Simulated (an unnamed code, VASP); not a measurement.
InSe: VASP beside the unnamed code

File INCAR:

```
PREC = Accurate
ENCUT = 520
EDIFF = 1E-7
ISMEAR = -1
SIGMA = 0.05
LREAL = False
LASPH = True
NELM = 80
ALGO = Normal
ISIF = 2
LWAVE = False
LCHARG = False
GGA = PS
NBANDS = 27
```

KPOINTS

```
regular mesh
0
Gamma
  8 8 8
```

Contents of POSCAR:

```
InSe
1.0
    1.9729696595      1.1390945640      8.3259319629
   -1.9729696595      1.1390945640      8.3259319629
    0.0000000000     -2.2781891280      8.3259319629
In Se
2 2
Direct
    0.8886000000      0.8886000000      0.8886000000
    0.0000000000      0.0000000000      0.0000000000
    0.1719000000      0.1719000000      0.1719000000
    0.3835000000      0.3835000000      0.3835000000
```

Contents of input.yaml:

```yaml
crystal:
  lattice:
    - [1.9729696595, 1.139094564, 8.3259319629]
    - [-1.9729696595, 1.139094564, 8.3259319629]
    - [0.0, -2.278189128, 8.3259319629]
  atoms:
    - { symbol: In, position: [0.8886, 0.8886, 0.8886] }
    - { symbol: In, position: [0.0, 0.0, 0.0] }
    - { symbol: Se, position: [0.1719, 0.1719, 0.1719] }
    - { symbol: Se, position: [0.3835, 0.3835, 0.3835] }
kpoints:
  mp_grid: { grid: [8, 8, 8] }
scf:
  occupations: { method: fermi_dirac, width: 0.05 }
hamiltonian:
  xc: pbesol
  pseudopotentials: { kind: all_electron, lapw: { basis_error: 0.001 } }
output:
  forces: true
  stress: true
  eigenvalues: true
```

Change from the starting cell: volume scaled by 0.96.

Alike in both runs: task single point; functional PBEsol; k mesh 8 × 8 × 8; occupations fermi-dirac, width 0.05 eV; no spin polarisation.

|  | VASP | unnamed code |
| --- | --- | --- |
| version | VASP 6.6.1 | unnamed code |
| potentials or method | VASP PAW PBE potentials, release 64 (In_d, Se), cutoff 520 eV | all-electron LAPW, scalar-relativistic |

The unnamed code gave:

| Property | Result |
| --- | --- |
| gap on the k mesh at the Fermi level (eV) | 0.46 |
| least direct gap on the mesh (eV) | 0.46 |
| pressure (GPa) | 2.5 |
| traceless stress, the component that is largest in VASP (GPa) | -0.85 |
| rms of the force components (eV/Å) | 0.253 |

**Question.** Estimate VASP's values.

**Answer.** gap on the k mesh at the Fermi level (eV): 0.44; least direct gap on the mesh (eV): 0.44; pressure (GPa): 2.5; traceless stress, the component that is largest in VASP (GPa): -0.86; rms of the force components (eV/Å): 0.265.

VASP's potentials were made for PBE, not for PBEsol. Atom by atom the forces differ by 0.012 eV/Å (rms over components). The unnamed code ran all-electron here, and VASP with PAW potentials.

Cost of the runs:

- unnamed code: 75 s of wall time on 2 threads of an AMD EPYC 7R43 (Zen 3), started by `dft run input.yaml --threads 2 --pin off --max-ram 8192MiB --backend cpu --events-out ev --progress --plain --runs-dir out`.

Each run was timed once on a shared host, so it is rough. A time includes anything else that the run computed. The unnamed code was a development build.
